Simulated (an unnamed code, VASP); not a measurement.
**Two plane-wave programs on Y3Zr2F**

```
CELL_PARAMETERS angstrom
2.86146 1.65207 4.60283
-2.86146 1.65207 4.60283
0.00000 -3.30413 4.60283
ATOMIC_POSITIONS crystal
Y 0.00000 0.50000 0.00000
Y 0.50000 0.00000 0.00000
Y 0.00000 0.00000 0.50000
Zr 0.62892 0.62892 0.62892
Zr 0.37108 0.37108 0.37108
F 0.00000 0.00000 0.00000
```

Change from the starting cell: species swapped into the Zr2Al3Cr type (R-3m, No. 166).

Alike in both runs: task single point; functional PBE; k mesh 6 × 6 × 6; occupations gaussian, width 0.1 eV; no spin polarisation.

```csv
,VASP,unnamed code
version,VASP 6.6.1,unnamed code
potentials or method,"VASP PAW PBE potentials, release 64 (Y_sv, Zr_sv, F)","scalar-relativistic, plane waves, PAW"
plane-wave cutoff (eV),520,420
valence electrons in the cell,64,64
```

```tsv
	VASP	unnamed code	unnamed code less VASP
gap on the k mesh at the Fermi level (eV)	none	none	-
pressure (GPa)	9.1	9.3	+0.12
traceless stress, the component that is largest in VASP (GPa)	-12.47	-12.49	-0.026
rms of the force components (eV/Å)	0.163	0.161	-0.0020
```

Atom by atom the forces differ by 0.002 eV/Å (rms over components). A gap of «none» marks a metal or a gap that the smearing closes.

Run times:

- unnamed code: 18 s of wall time on 1 thread of an Intel Xeon at 2.5 GHz (Skylake/Cascade Lake), started by `dft run input.yaml --threads 1 --pin off --max-ram 2560MiB --backend cpu --events-out ev --progress --plain --runs-dir out`.

Each time is that of a single run on a shared host, so it is rough. A time includes anything else that the run computed. The unnamed code was a development build.
